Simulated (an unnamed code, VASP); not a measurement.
Bi in VASP and in the unnamed code

```
Bi
1.0
     9.37137    0.00000    0.00000
     0.30119    6.51224    0.00000
     0.00000    0.00000   25.33749
Bi
12
Direct
  0.01288 0.26288 0.31574
  0.51288 0.26288 0.31574
  0.98712 0.73712 0.31574
  0.48712 0.73712 0.31574
  0.73845 0.66845 0.40164
  0.23940 0.66609 0.40131
  0.76228 0.17458 0.40049
  0.26111 0.17324 0.40042
  0.50586 0.27812 0.48516
  0.00631 0.27254 0.48667
  0.49185 0.73017 0.48846
  0.99432 0.72433 0.48853
```

Alike in both runs: task single point; functional PBE; dispersion D3(BJ); k mesh 2 × 3 × 1; occupations gaussian, width 0.1 eV; no spin polarisation.

```csv
,VASP,unnamed code
version,VASP 6.6.1,unnamed code
potentials or method,"VASP PAW PBE potentials, release 64 (Bi_d)","scalar-relativistic, plane waves, PAW"
plane-wave cutoff (eV),520,420
valence electrons in the cell,180,180
```

VASP gave:

* gap on the k mesh at the Fermi level (eV): 0.37
* least direct gap on the mesh (eV): 0.51
* rms of the force components (eV/Å): 0.136

Which values does the unnamed code return?

gap on the k mesh at the Fermi level (eV): 0.38; least direct gap on the mesh (eV): 0.51; rms of the force components (eV/Å): 0.136.

Atom by atom the forces differ by 0.003 eV/Å (rms over components).

Spin-orbit coupling is off throughout.

Run times:

|  | VASP | unnamed code |
| --- | --- | --- |
| wall time | not given | 17 s |
| run on | 1 core | 4 threads |
| processor | virtual AMD Turin | Arm Neoverse V2 |
| launch command | `mpirun -np 1 vasp_std > vasp.out` | `dft run input.yaml --threads 4 --pin off --max-ram 10240MiB --backend cpu --events-out ev --progress --plain --runs-dir out` |

Each run was timed once on a host shared with other jobs, which can slow it. A time includes anything else that the run computed. The unnamed code was a development build. These times show the scale of the cost.
